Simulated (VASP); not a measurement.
## Pb: single point with PBE

Crystal: Pb.

```xyz
2
Lattice="0.0000 3.1465 3.1465 3.1465 0.0000 3.1465 3.1465 3.1465 0.0000" Properties=species:S:1:pos:R:3 pbc="T T T"
Pb    0.0000    0.0000    0.0000
Pb    1.5732    1.5732    1.5732
```

This isn't the form of Pb at room conditions, which is fcc.

```json
{
  "Program": "VASP 6.6.1",
  "Task": "single point",
  "Functional": "PBE",
  "Potentials or basis": "VASP PAW PBE potentials, release 64 (Pb_d)",
  "Cutoff": "520 eV",
  "k mesh": "11 × 11 × 11",
  "Occupations": "fermi-dirac, width 0.05 eV",
  "Spin": "no spin polarisation",
  "Dipole correction": "no",
  "Further INCAR settings": "ALGO = Normal; EDIFF = 1e-06; NBANDS = 21"
}
```

```
Pressure               : 19.9 GPa
Band gap on the k mesh : zero (bands 14 and 15 overlap by 1.29 eV)
```

Levels at points of the mesh, in eV from the Fermi level:
```csv
k point,band 12,band 13,band 14,band 15,band 16,band 17
"(0.00, 0.00, 0.00)",-2.41,0.48,0.48,0.48,2.49,2.49
```

Run time: 64 s on 1 thread of Intel(R) Xeon(R) 6975P-C (Granite Rapids), with other jobs on the host, peak memory 0.22 GiB.

Caveat: the cell stands under pressure; spin-orbit coupling is left out, which moves the levels of the heavy elements.
